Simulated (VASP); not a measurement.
# Cd3SeS2 (I-4m2) in VASP: notebook

Runs on Cd3SeS2. Level: PBE. Tasks: relaxation of cell and atoms, single point.

Program: VASP 6.6.1. These are calculated values, not measurements. Logs are shortened: lines on timing, memory, paths and dates and some standing lists are left out, and cuts for length are marked.

## (1) The cell of the first run

Symmetry: I-4m2, No. 119, tetragonal system. Conventional cell: a = 4.190 Å, b = 4.190 Å, c = 17.770 Å, α = 90.00°, β = 90.00°, γ = 90.00°. Cd (site symmetry -4m2) has 4 S at 2.57 Å within 3.4 Å. Within 3.4 Å of Cd (site symmetry 2mm) lie 2 Se at 2.57 Å and 2 S at 2.57 Å. Se (site symmetry -4m2) has 4 Cd at 2.57 Å within 3.4 Å. Within 3.4 Å of S (site symmetry 2mm) lie 4 Cd at 2.57 Å.

## (2) Relaxation of cell and atoms, PBE

INCAR reads:

```
PREC     = Accurate       # precision mode
ENCUT    = 600            # plane-wave cutoff, eV
EDIFF    = 1E-6           # SCF threshold, eV
ISMEAR   = 0              # smearing method
SIGMA    = 0.15           # smearing width, eV
LREAL    = False          # projectors in reciprocal space
LASPH    = True           # aspherical terms in the spheres
NELM     = 100            # most SCF steps
ALGO     = Normal         # electronic algorithm
ISIF     = 3              # what is computed and relaxed
LWAVE    = False          # write WAVECAR
LCHARG   = False          # write CHGCAR
GGA      = PE             # functional
IBRION   = 2              # ionic algorithm
NSW      = 36             # ionic steps
EDIFFG   = -0.08          # ionic threshold
```

KPOINTS reads:

```
regular mesh
0
Gamma
  4 4 4
```

POSCAR reads:

```
Cd3SeS2
1.0
   -2.0950000000      2.0950000000      8.8850000000
    2.0950000000     -2.0950000000      8.8850000000
    2.0950000000      2.0950000000     -8.8850000000
Cd Se S
3 1 2
Direct
    0.7500000000      0.2500000000      0.5000000000
    0.0833300000      0.5833300000      0.5000000000
    0.4166700000      0.9166700000      0.5000000000
    0.0000000000      0.0000000000      0.0000000000
    0.3333300000      0.3333300000      0.0000000000
    0.6666700000      0.6666700000      0.0000000000
```

Potentials or basis: VASP PAW PBE potentials, release 64 (Cd, Se, S).

The run is started by

```
cat potpaw_PBE.64/Cd/POTCAR potpaw_PBE.64/Se/POTCAR potpaw_PBE.64/S/POTCAR > POTCAR
mpirun -np 1 vasp_std > vasp.out
```

OUTCAR:

```text
PREC = Accurate
   ENCUT = 600
   EDIFF = 1E-6
   ISMEAR = 0
   LREAL = False
   LASPH = True
   NELM = 100
   ISIF = 3
   GGA = PE
   IBRION = 2
   NSW = 36
   EDIFFG = -0.08

 ion  position               nearest neighbor table
   1  0.750  0.250  0.500-   5 2.57   6 2.57   5 2.57   6 2.57
   2  0.083  0.583  0.500-   4 2.57   4 2.57   6 2.57   6 2.57
   3  0.417  0.917  0.500-   4 2.57   4 2.57   5 2.57   5 2.57
   4  0.000  0.000  0.000-   2 2.57   3 2.57   2 2.57   3 2.57
   5  0.333  0.333  0.000-   1 2.57   1 2.57   3 2.57   3 2.57
   6  0.667  0.667  0.000-   1 2.57   1 2.57   2 2.57   2 2.57

  LATTYP: Found a body centered tetragonal cell.
 ALAT       =     4.1900000000
 C/A-ratio  =     4.2410501193

  Lattice vectors:

 A1 = (  -2.0950000000,   2.0950000000,   8.8850000000)
 A2 = (   2.0950000000,  -2.0950000000,   8.8850000000)
 A3 = (   2.0950000000,   2.0950000000,  -8.8850000000)

Analysis of symmetry for initial positions (statically):
=====================================================================
 Subroutine PRICEL returns:
 Original cell was already a primitive cell.

 Routine SETGRP: Setting up the symmetry group for a
 body centered tetragonal supercell.

 Subroutine GETGRP returns: Found  8 space group operations
 (whereof  8 operations were pure point group operations)
 out of a pool of 16 trial point group operations.

The static configuration has the point symmetry D_2d.

Analysis of symmetry for dynamics (positions and initial velocities):
=====================================================================
 Subroutine PRICEL returns:
 Original cell was already a primitive cell.

 Routine SETGRP: Setting up the symmetry group for a
 body centered tetragonal supercell.

 Subroutine GETGRP returns: Found  8 space group operations
 (whereof  8 operations were pure point group operations)
 out of a pool of 16 trial point group operations.

The dynamic configuration has the point symmetry D_2d.

 Subroutine INISYM returns: Found  8 space group operations
 (whereof  8 operations are pure point group operations),
 and found     1 'primitive' translations

----------------------------------------------------------------------------------------

                                     Primitive cell

  volume of cell :     155.9859

  direct lattice vectors                    reciprocal lattice vectors
    -2.095000000  2.095000000  8.885000000     0.000000000  0.238663484  0.056274620
     2.095000000 -2.095000000  8.885000000     0.238663484  0.000000000  0.056274620
     2.095000000  2.095000000 -8.885000000     0.238663484  0.238663484  0.000000000

  length of vectors
     9.365963645  9.365963645  9.365963645     0.245208262  0.245208262  0.337521137

  position of ions in fractional coordinates (direct lattice)
     0.750000000  0.250000000  0.500000000
     0.083330000  0.583330000  0.500000000
     0.416670000  0.916670000  0.500000000
     0.000000000  0.000000000  0.000000000
     0.333330000  0.333330000  0.000000000
     0.666670000  0.666670000  0.000000000

  ion indices of the primitive-cell ions
   primitive index   ion index
                 1           1
                 2           2
                 3           3
                 4           4
                 5           5
                 6           6

----------------------------------------------------------------------------------------

 KPOINTS: regular mesh

Automatic generation of k-mesh.
 Grid dimensions read from file:
 generate k-points for:    4    4    4

 Generating k-lattice:

  Cartesian coordinates                     Fractional coordinates (reciprocal lattice)
     0.000000000  0.059665871  0.014068655     0.250000000  0.000000000 -0.000000000
     0.059665871  0.000000000  0.014068655     0.000000000  0.250000000 -0.000000000
     0.059665871  0.059665871  0.000000000     0.000000000  0.000000000  0.250000000

  Length of vectors
     0.061302065  0.061302065  0.084380284

  Shift w.r.t. Gamma in fractional coordinates (k-lattice)
     0.000000000  0.000000000  0.000000000

 Subroutine IBZKPT returns following result:
 ===========================================

 Found     13 irreducible k-points:

 Following reciprocal coordinates:
            Coordinates               Weight
  0.000000  0.000000  0.000000      1.000000
  0.250000  0.000000  0.000000      8.000000
  0.500000  0.000000  0.000000      4.000000
  0.250000  0.250000  0.000000      8.000000
  0.500000  0.250000 -0.000000     16.000000
 -0.250000  0.250000  0.000000      4.000000
  0.500000  0.500000  0.000000      2.000000
  0.250000  0.250000  0.250000      2.000000
 -0.250000  0.250000  0.250000      4.000000
  0.500000  0.500000  0.250000      4.000000
 -0.250000  0.500000  0.250000      8.000000
 -0.250000 -0.250000  0.250000      2.000000
  0.500000  0.500000  0.500000      1.000000
   k-points           NKPTS =     13   k-points in BZ     NKDIM =     13   number of bands    NBANDS=     32
   number of dos      NEDOS =    301   number of ions     NIONS =      6
   total plane-waves  NPLWV = 512000
   dimension x,y,z NGX =    80 NGY =   80 NGZ =   80
   dimension x,y,z NGXF=   160 NGYF=  160 NGZF=  160
   ions per type =               3   1   2
   NGX,Y,Z   is equivalent  to a cutoff of  14.20, 14.20, 14.20 a.u.
   NGXF,Y,Z  is equivalent  to a cutoff of  28.40, 28.40, 28.40 a.u.
 SYSTEM =  unknown system
   PREC   = accura    normal or accurate (medium, high low for compatibility)
   ISTART =      0    job   : 0-new  1-cont  2-samecut
   ICHARG =      2    charge: 1-file 2-atom 10-const
   ISPIN  =      1    spin polarized calculation?
   LNONCOLLINEAR =      F non collinear calculations
   LSORBIT =      F    spin-orbit coupling
   LASPH  =      T    aspherical Exc in radial PAW
   ENCUT  =  600.0 eV  44.10 Ry    6.64 a.u.  18.71 18.71 18.71*2*pi/ulx,y,z
   NELM   =    100;   NELMIN=  2; NELMDL= -5     # of ELM steps
   EDIFF  = 0.1E-05   stopping-criterion for ELM
   LREAL  =      F    real-space projection
   EDIFFG = -.8E-01   stopping-criterion for IOM
   NSW    =     36    number of steps for IOM
   IBRION =      2    ionic relax: 0-MD 1-quasi-New 2-CG
   NFREE  =      1    steps in history (QN), initial steepest desc. (CG)
   ISIF   =      3    stress and relaxation
   ISYM   =      2    0-nonsym 1-usesym 2-fastsym
   POTIM  = 0.5000    time-step for ionic-motion
   TEBEG  =    0.0;   TEEND  =   0.0 temperature during run
   PSTRESS=    0.0 pullay stress
   NELECT =      54.0000    total number of electrons
   NUPDOWN=      -1.0000    fix difference up-down
   EMIN   =  10.00;   EMAX   =-10.00  energy-range for DOS
   EFERMI =   0.00;   METHOD = LEGACY
   ISMEAR =     0;   SIGMA  =   0.15  broadening in eV -4-tet -1-fermi 0-gaus
   EFERMI_NEDOS =   21; number of points for ismear=-14 and -15
   IALGO  =     38    algorithm
   IMIX   =      4    mixing-type and parameters
     AMIX     =   0.40;   BMIX     =  1.00
     AMIX_MAG =   1.60;   BMIX_MAG =  1.00
  volume/ion in A,a.u.               =      26.00       175.44
  Fermi-wavevector in a.u.,A,eV,Ry     =   1.149505  2.172250 17.978223  1.321362
  Thomas-Fermi vector in A             =   2.286174
   LORBIT       =      0    0 simple, 1 ext, 2 COOP (PROOUT), +10 PAW based schemes
   GGA     = PE    functional components
   LHFCALC =     F    Hartree Fock is set to
   AEXX    =    0.0000 exact exchange contribution
   IVDW    =     0    specifies the selected vdW correction
   LEPSILON=     F    determine dielectric tensor
   LRPA    =     F    only Hartree local field effects (RPA)
 conjugate gradient relaxation of ions
 non-spin polarized calculation
 Gauss-broadening in eV      SIGMA  =   0.15
  energy-cutoff  :      600.00
  volume of cell :      155.99
 maximum number of plane-waves:      5247
 NGX is ok and might be reduce to    80

--------------------------------------- Ionic step        1  -------------------------------------------

 number of electron      54.0000001 magnetization

 Free energy of the ion-electron system (eV)
  ---------------------------------------------------
  ext. energy  EPLUGINS =         0.00000000
  ---------------------------------------------------
  free energy    TOTEN  =       -17.58246494 eV

  energy without entropy =      -17.58246475  energy(sigma->0) =      -17.58246485

------------------------ aborting loop because EDIFF is reached ----------------------------------------

  FORCE on cell =-STRESS in cart. coord.  units (eV):
  Direction    XX          YY          ZZ          XY          YZ          ZX
  --------------------------------------------------------------------------------------
  -------------------------------------------------------------------------------------
  Total        3.1082990      3.1082990      2.8961493      0.0000000      0.0000000     -0.0000000
  in kB       31.9262488     31.9262488     29.7471968      0.0000000      0.0000000     -0.0000000
  external PRESSURE =      31.1998981 kB  Pullay stress =       0.0000000 kB
[... 225 lines left out ...]
  energy  without entropy=      -17.7266352216  energy(sigma->0) =      -17.72663753

--------------------------------------- Ionic step        7  -------------------------------------------

 number of electron      54.0000000 magnetization

 Free energy of the ion-electron system (eV)
  ---------------------------------------------------
  ext. energy  EPLUGINS =         0.00000000
  ---------------------------------------------------
  free energy    TOTEN  =       -17.72741589 eV

  energy without entropy =      -17.72741115  energy(sigma->0) =      -17.72741352

 E-fermi :   1.1620     XC(G=0):  -8.7911

 val. band max:        0.7623719455   @ k =   0.0000   0.0000   0.0000
 cond. band min:       1.5401316049   @ k =   0.0000   0.0000   0.0000
 fundamental gap:      0.7777596593
 Fermi energy:         1.1619649604

 k-point     1 :       0.0000    0.0000    0.0000
  band No.  band energies     occupation
      1     -11.3915      2.00000
      2     -11.0554      2.00000
      3     -11.0172      2.00000
      4      -6.9068      2.00000
      5      -6.9068      2.00000
      6      -6.8990      2.00000
[... 477 lines left out ...]
  FREE ENERGIE OF THE ION-ELECTRON SYSTEM (eV)
  ---------------------------------------------------
  free  energy   TOTEN  =       -17.7274158858 eV

  energy  without entropy=      -17.7274111505  energy(sigma->0) =      -17.72741352

 reached required accuracy - stopping structural energy minimisation
```

Run time: 22 min. Hardware: 1 thread of AMD EPYC 9R45 (Zen 5), shared host; peak memory 1 GiB.

Results:

| Quantity | Value |
| --- | --- |
| Free energy | -17.7274 eV |
| Relaxed volume | 27.44 Å³/atom |
| Relaxed cell | a = 9.501 Å, b = 9.501 Å, c = 9.501 Å, α = 153.99°, β = 153.99°, γ = 37.11° |
| Space group after relaxing (to 0.1 Å) | I-4m2 (No. 119) |
| Energy gained by relaxing | 24.2 meV/atom |
| Ionic steps | 7 |
| Pressure after relaxing | -0.1 GPa |
| Largest force after relaxing | 0.018 eV/Å |
| Band gap on the k mesh | 0.78 eV |

Forces on the atoms (eV/Å):
```
Cd   0.000  0.000  0.000
Cd   0.000  0.000 -0.018
Cd   0.000  0.000  0.018
Se   0.000  0.000  0.000
S    0.000  0.000 -0.018
S    0.000  0.000  0.018
```

The path:
```
step  energy change (eV)  largest force (eV/Å)  pressure (GPa)  volume (Å³)
   1              0.0000                0.7031            3.12       155.99
   2             -0.1059                0.3283           -0.92       167.70
   3             -0.1096                0.3812           -0.36       165.74
   4             -0.1252                0.2487           -0.21       165.15
   5             -0.1398                0.1977            0.13       163.80
   6             -0.1442                0.0871           -0.03       164.32
   7             -0.1450                0.0184           -0.13       164.65
```

Final structure:
```yaml
crystal:
  lattice:
    - [-2.13777, 2.13777, 9.00696]
    - [2.13777, -2.13777, 9.00696]
    - [2.13777, 2.13777, -9.00696]
  atoms:
    - { symbol: Cd, position: [0.75000, 0.25000, 0.50000] }
    - { symbol: Cd, position: [0.08895, 0.58895, 0.50000] }
    - { symbol: Cd, position: [0.41105, 0.91105, 0.50000] }
    - { symbol: Se, position: [0.00000, 0.00000, 0.00000] }
    - { symbol: S, position: [0.33054, 0.33054, 0.00000] }
    - { symbol: S, position: [0.66946, 0.66946, 0.00000] }
```

Caveat: semilocal functionals underestimate gaps, and a narrow one can read as zero.

## (3) Single point, PBE

INCAR reads:

```
SYSTEM = Cd3SeS2
PREC = Accurate ; ENCUT = 520
EDIFF = 1E-6 ; ISMEAR = 0
SIGMA = 0.1 ; LREAL = .FALSE.
LASPH = .TRUE. ; NELM = 100
ALGO = Normal ; ISIF = 2
LWAVE = .FALSE. ; LCHARG = .FALSE.
GGA = PE ; NBANDS = 66
```

KPOINTS reads:

```
Automatic mesh
0
G
  4 2 4
  0 0 0
```

POSCAR reads:

```
Cd3SeS2
1.0
   -4.2563628040      4.2563628040      0.0000000000
    4.2563628040      4.2563628040      0.0000000000
    2.1281814020     -2.1281814020     -9.0083214016
Cd Se S
6 2 4
Direct
    0.0000000000      0.2500000000      0.5000000000
    0.5000000000      0.7500000000      0.5000000000
    0.6611286641      0.2500000000      0.8222573283
    0.1611286641      0.7500000000      0.8222573283
    0.3388713359      0.2500000000      0.1777426717
    0.8388713359      0.7500000000      0.1777426717
    0.0000000000      0.0000000000      0.0000000000
    0.5000000000      0.5000000000      0.0000000000
    0.1695541953      0.5000000000      0.3391083905
    0.6695541953      1.0000000000      0.3391083905
    0.3304458047      0.0000000000      0.6608916095
    0.8304458047      0.5000000000      0.6608916095
```

Potentials or basis: VASP PAW PBE potentials, release 64 (Cd, Se, S).

The run is started by

```
cat potpaw_PBE.64/Cd/POTCAR potpaw_PBE.64/Se/POTCAR potpaw_PBE.64/S/POTCAR > POTCAR
mpirun -np 1 vasp_std > vasp.out
```

Wall time 5.9 min (1 thread of Intel Xeon 8481C, shared host); peak memory 0.56 GiB.

The run converged. Its results:

- Free energy: -35.5228 eV
- Pressure: 0.3 GPa
- Band gap on the k mesh: 0.80 eV

Levels at points of the mesh, in eV from the valence-band top:
```csv
k point,band 50,band 51,band 52,band 53,band 54,band 55,band 56,band 57,band 58,band 59
"(0.00, 0.00, 0.00)",-1.24,-1.24,-0.05,0.00,0.00,0.80,3.43,3.64,3.73,4.03
"(0.50, 0.00, 0.00)",-1.10,-0.84,-0.84,-0.74,-0.74,3.39,3.39,3.90,3.90,4.76
"(0.00, 0.50, 0.00)",-1.05,-0.97,-0.97,-0.92,-0.92,3.30,3.30,4.29,4.29,4.30
"(0.50, 0.50, 0.00)",-0.92,-0.73,-0.73,-0.37,-0.37,2.67,2.67,3.52,3.52,3.59
"(0.00, 0.00, 0.50)",-1.55,-0.71,-0.71,-0.33,-0.33,2.44,2.53,3.43,3.45,4.01
"(0.00, 0.50, 0.50)",-1.37,-0.68,-0.68,-0.66,-0.66,3.60,3.60,3.62,3.62,5.02
```

Caveat: the k points lie up to 0.52 Å⁻¹ apart; semilocal functionals underestimate gaps, and a narrow one can read as zero.
